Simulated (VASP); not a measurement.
A run of VASP 6.6.1 is set up as follows.

Contents of INCAR:

```
  PREC = Accurate
  ENCUT = 520
  EDIFF = 1E-6
  ISMEAR = -1
  SIGMA = 0.05
  LREAL = F
  LASPH = T
  NELM = 60
  ALGO = Normal
  ISIF = 2
  LWAVE = F
  LCHARG = T
  LELF = T
  LVHAR = T
  NBANDS = 10
```

Contents of KPOINTS:

```
Automatic mesh
0
Gamma
  13 13 13
```

Contents of POSCAR:

```
I
1.0
    2.9353130374      0.0000000000      0.0000000000
    0.0000000000      2.9353130374      0.0000000000
    0.0000000000      0.0000000000      2.9353130374
I
1
Direct
    0.0000000000      0.0000000000      0.0000000000
```

Potentials or basis: VASP PAW LDA potentials, release 64 (I).

Run with:

```sh
$ cat potpaw_LDA.64/I/POTCAR > POTCAR
$ mpirun -np 1 vasp_std > vasp.out
```

Problem. Predict the band gap on the k mesh.

Solution. Zero (an odd number of electrons rules out a gap without spin polarisation).

Problem. What does it give for the pressure?

Solution. 35.2 GPa.

Caveat: the cell stands under pressure; spin-orbit coupling is left out, which moves the levels of the heavy elements; an odd number of electrons without spin polarisation forces a metal; a magnetic or distorted state may lie lower.

The LDA single point behind this took 9.8 s of wall time on one MPI rank of Intel Xeon 8481C. The host was shared with other jobs.
